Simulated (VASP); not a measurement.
SnS2, 3 atoms in the cell. It takes space group P-3m1 (No. 164, trigonal). The conventional cell has a = 3.654 Å, b = 3.654 Å, c = 5.640 Å, α = 90.00°, β = 90.00°, γ = 120.00°. Sn (site symmetry -3m) has 6 S at 2.58 Å within 3.4 Å. S (site symmetry 3m) has 3 Sn at 2.58 Å and 12 S at 3.42 to 3.65 Å within 3.7 Å. 

* Program: VASP 6.6.1
* Task: single point
* Functional: PBE
* Dispersion: D3(BJ)
* Potentials or basis: VASP PAW PBE potentials, release 64 (Sn_d, S)
* Cutoff: 500 eV
* k mesh: 9 × 9 × 6
* Occupations: gaussian, width 0.02 eV
* Spin: no spin polarisation
* Dipole correction: no
* Further INCAR settings: ALGO = Normal; EDIFF = 1e-06; NBANDS = 20

Potentials or basis: VASP PAW PBE potentials, release 64 (Sn_d, S).

The run is started by

```console
$ cat potpaw_PBE.64/Sn_d/POTCAR potpaw_PBE.64/S/POTCAR > POTCAR
$ mpirun -np 1 vasp_std > vasp.out
```

Hardware: 1 thread of Intel(R) Xeon(R) Platinum 8259CL CPU @ 2.50GHz (Skylake/Cascade Lake), on a shared host.

Question: Estimate the wall time of this run.

Answer: It took 47 s on 1 thread of Intel(R) Xeon(R) Platinum 8259CL CPU @ 2.50GHz (Skylake/Cascade Lake) (shared host), peak memory 0.22 GiB. Counts: scf iterations 12, k points 62.
